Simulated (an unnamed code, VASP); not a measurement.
**Ga2I in VASP and in the unnamed code**

```xyz
6
Lattice="0.0000 4.3495 4.3495 4.3495 0.0000 4.3495 4.3495 4.3495 0.0000" Properties=species:S:1:pos:R:3 pbc="T T T"
Ga    5.4369    5.4369    5.4369
Ga    5.4369    3.2621    3.2621
Ga    3.2621    3.2621    5.4369
Ga    3.2621    5.4369    3.2621
I     0.0000    0.0000    0.0000
I     2.1748    2.1748    2.1748
```

Alike in both runs: functional PBE; k mesh 8 × 8 × 8; occupations gaussian, width 0.1 eV; no spin polarisation.

The unnamed code relaxed the structure, and its values are those at the end. VASP's run is a single point on that final structure, the one shown.

```csv
,VASP,unnamed code
version,VASP 6.6.1,unnamed code
potentials or method,"VASP PAW PBE potentials, release 64 (Ga_d, I)","scalar-relativistic, plane waves, PAW"
plane-wave cutoff (eV),520,420
valence electrons in the cell,66,86
```

```csv
,VASP,unnamed code,unnamed code less VASP
gap on the k mesh at the Fermi level (eV),none,none,-
pressure (GPa),0.0,0.0,+0.02
```

A gap of «none» marks a metal or a gap that the smearing closes. With one functional, cell and mesh, what is left measures potentials, basis and numerics. VASP's potentials hold 66 valence electrons a cell and the unnamed code's 86, so a difference there can come from the potentials and not from the codes.

Spin-orbit coupling is off throughout.

Cost of the runs:

|  | VASP | unnamed code |
| --- | --- | --- |
| wall time | not given | 34 s |
| run on | 1 core | 1 thread |
| processor | virtual AMD Turin | Intel Xeon 6975P-C (Granite Rapids) |
| launch command | `mpirun -np 1 vasp_std > vasp.out` | `dft run input.yaml --threads 1 --pin off --max-ram 2560MiB --backend cpu --events-out ev --progress --plain --runs-dir out` |

Each time is that of a single run on a shared host, so it is rough. The unnamed code's time covers its whole relaxation, of 4 steps. The unnamed code was a development build. These times show the scale of the cost.
